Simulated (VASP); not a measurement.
Set up this calculation in VASP 6.6.1, as the native input.

* Task: single point
* Functional: LDA
* Potentials or basis: VASP PAW LDA potentials, release 64 (Ta_pv, F)
* Cutoff: 520 eV
* k mesh: 6 × 6 × 1
* Occupations: gaussian, width 0.1 eV
* Spin: collinear spin
* Starting moments: [0.0, 0.0, 0.0, 0.0, 0.0, 0.0, 1.0] μB
* Dipole correction: yes
* Further INCAR settings: ALGO = Normal; EDIFF = 1e-06; NBANDS = 50

The structure of Ta6F lies in POSCAR:

```
Ta6F
1.0
    4.6002247516      0.0000000000      0.0000000000
   -2.3001123758      3.9839114980      0.0000000000
    0.0000000000      0.0000000000     21.4017722141
Ta F
6 1
Direct
    0.6666666667      0.3333333333      0.1869004099
    0.3333333333      0.6666666667      0.2307760729
    0.0000000000      0.0000000000      0.2746517360
    0.6666666667      0.3333333333      0.3157775353
    0.3333333333      0.6666666667      0.3543568624
    0.0000000000      0.0000000000      0.3925736677
    0.6666666667     -0.6666666667      0.4799496094
```

The input as run:

INCAR

```
  PREC = Accurate
  ENCUT = 520
  EDIFF = 1E-6
  ISMEAR = 0
  SIGMA = 0.1
  LREAL = False
  LASPH = True
  NELM = 150
  ALGO = Normal
  ISIF = 2
  LWAVE = False
  LCHARG = True
  ISPIN = 2
  MAGMOM = 0 0 0 0 0 0 1
  LORBIT = 11
  LMAXMIX = 4
  LDIPOL = True
  IDIPOL = 3
  DIPOL = 0.5 0.5 0.319
  GGA = CA
  LELF = True
  LVHAR = True
  LVACPOTAV = True
  NBANDS = 50
```

KPOINTS

```
Automatic mesh
0
Gamma
  6 6 1
```

Potentials or basis: VASP PAW LDA potentials, release 64 (Ta_pv, F).

Run with:

```console
$ cat potpaw_LDA.64/Ta_pv/POTCAR potpaw_LDA.64/F/POTCAR > POTCAR
$ mpirun -np 1 vasp_std > vasp.out
```

It gave:

```
Largest force                                         : 2.497 eV/Å
Net moment                                            : 0.00 μB per cell
Valence electrons inside the program's atomic spheres : Ta 8.84, 9.07, 9.01, 9.11, 8.87 (each value once); F 5.92
```

It took 18 min on 1 thread of Intel(R) Xeon(R) Processor (Emerald Rapids), on a shared host, peak memory 0.53 GiB.
